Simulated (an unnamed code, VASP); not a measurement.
# Cu: VASP beside the unnamed code

File INCAR:

```
ALGO = Normal
EDIFF = 1E-7
ENCUT = 520
GGA = CA
ISIF = 2
ISMEAR = -1
LASPH = True
LCHARG = False
LREAL = False
LWAVE = False
NBANDS = 24
NELM = 80
PREC = Accurate
SIGMA = 0.1
```

KPOINTS

```
k-points
0
Gamma
  10 10 15
```

File POSCAR:

```
Cu
1.0
    3.8888244253      0.0000000000      0.0000000000
   -1.9444122127      3.3678207432      0.0000000000
    0.0000000000      0.0000000000      2.3346020352
Cu
3
Direct
    1.0000000000      1.0000000000      0.0000000000
    0.3333333333      0.6666666667      0.5000000000
    0.6666666667      0.3333333333      0.5000000000
```

Input for the unnamed code:

```yaml
crystal:
  lattice:
    - [3.8888244253, 0.0, 0.0]
    - [-1.9444122127, 3.3678207432, 0.0]
    - [0.0, 0.0, 2.3346020352]
  atoms:
    - { symbol: Cu, position: [1.0, 1.0, 0.0] }
    - { symbol: Cu, position: [0.3333333333, 0.6666666667, 0.5] }
    - { symbol: Cu, position: [0.6666666667, 0.3333333333, 0.5] }
hamiltonian:
  xc: lda
  pseudopotentials:
    kind: paw
    paw:
      Cu: "pseudopotentials/Cu.paw"
basis:
  ecutwfc: 420
  fft_grid_basis: typed
kpoints:
  mp_grid: { grid: [10, 10, 15], shift: [0, 0, 0] }
magnetization:
  spin_polarized: false
scf:
  occupations: { method: fermi_dirac, width: 0.1 }
  lower_state_search: "off"
output:
  stress: true
  write_density: true
  write_potential: true
  elf: true
  volumetric_format: npy
```

Alike in both runs: task single point; functional LDA; k mesh 10 × 10 × 15; occupations fermi-dirac, width 0.1 eV; no spin polarisation.

```csv
,VASP,unnamed code
version,VASP 6.6.1,unnamed code
potentials or method,"VASP PAW LDA potentials, release 64 (Cu), cutoff 520 eV","plane waves (420 eV) with PAW, scalar-relativistic"
valence electrons in the cell,33,57
```

|  | VASP | unnamed code | unnamed code less VASP |
| --- | --- | --- | --- |
| pressure (GPa) | 19.5 | 18.6 | -0.88 |
| traceless stress, the component that is largest in VASP (GPa) | -0.29 | -0.22 | +0.075 |

LDA's correlation is that of Perdew and Zunger in VASP and of Perdew and Wang (1992) in the unnamed code. VASP's potentials hold 33 valence electrons a cell and the unnamed code's 57, so a difference there can come from the potentials and not from the codes.

Cost of the runs:

- unnamed code: 3.3 s of wall time on 2 threads of an Arm Neoverse V2.

Each run was timed once on a host shared with other jobs, which can slow it. A time includes anything else that the run computed. The unnamed code was a development build. These times show the scale of the cost.
